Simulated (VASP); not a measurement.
## BaHfO3: single point with LDA

Crystal: BaHfO3.

```
Ba Hf O
1.0
     4.32593    0.00000    0.00000
     0.00000    4.32593    0.00000
     0.00000    0.00000    4.17038
Ba Hf O
1 1 3
Direct
  0.50000 0.50000 0.99642
  0.00000 0.00000 0.49788
  0.00000 0.50000 0.49889
  0.50000 0.00000 0.49889
  0.00000 0.00000 0.99794
```

This cell differs from its parent crystal: strain +0.0375 x Voigt [1, 1, 0, 0, 0, 0].

```json
{
  "Program": "VASP 6.6.1",
  "Task": "single point",
  "Functional": "LDA",
  "Potentials or basis": "VASP PAW LDA potentials, release 64 (Ba_sv, Hf_pv, O)",
  "Cutoff": "520 eV",
  "k mesh": "6 × 6 × 6",
  "Occupations": "gaussian, width 0.05 eV",
  "Spin": "no spin polarisation",
  "Dipole correction": "no",
  "Further INCAR settings": "ALGO = Normal; EDIFF = 1e-07; NBANDS = 27"
}
```

| Property | Result |
| --- | --- |
| Pressure | -15.5 GPa |
| Largest force | 0.018 eV/Å |
| Band gap on the k mesh | 3.13 eV (least direct gap 3.39 eV) |

Forces on the atoms (eV/Å):
```
Ba   0.000  0.000  0.009
Hf   0.000  0.000 -0.002
O    0.000  0.000 -0.012
O    0.000  0.000 -0.012
O    0.000  0.000  0.018
```

Stress tensor (GPa, compression positive):
```
-17.74   0.00   0.00
  0.00 -17.74   0.00
  0.00   0.00 -10.96
```

Levels at points of the mesh, in eV from the valence-band top:
| k point | band 15 | band 16 | band 17 | band 18 | band 19 | band 20 | band 21 | band 22 | band 23 | band 24 |
| --- | --- | --- | --- | --- | --- | --- | --- | --- | --- | --- |
| (0.00, 0.00, 0.00) | -0.95 | -0.84 | -0.32 | -0.32 | -0.26 | 3.13 | 3.32 | 3.32 | 4.31 | 4.59 |
| (0.50, 0.00, 0.00) | -1.58 | -1.58 | -1.53 | -0.61 | -0.58 | 3.76 | 5.58 | 5.64 | 5.94 | 6.26 |
| (0.50, 0.50, 0.00) | -2.12 | -1.10 | -1.10 | -1.10 | -0.15 | 5.59 | 5.59 | 6.18 | 6.21 | 7.20 |
| (0.00, 0.00, 0.50) | -1.92 | -1.75 | -1.57 | -0.63 | -0.63 | 3.69 | 6.04 | 6.04 | 6.40 | 6.41 |
| (0.50, 0.00, 0.50) | -2.26 | -1.19 | -0.89 | -0.88 | -0.08 | 5.54 | 5.90 | 6.03 | 6.60 | 7.52 |
| (0.50, 0.50, 0.50) | -2.63 | -2.33 | -0.06 | 0.00 | 0.00 | 5.56 | 5.70 | 5.70 | 6.86 | 7.20 |

Wall time 30 s on 1 thread of Intel(R) Xeon(R) Platinum 8488C (Sapphire Rapids), on a shared host, peak memory 0.21 GiB.

Caveat: the cell differs from its parent crystal (strain +0.0375 x Voigt [1, 1, 0, 0, 0, 0]); the stress differs along the axes, from -18 to -11 GPa; spin-orbit coupling is left out, which moves the levels of the heavy elements. A k mesh can miss the band edges.
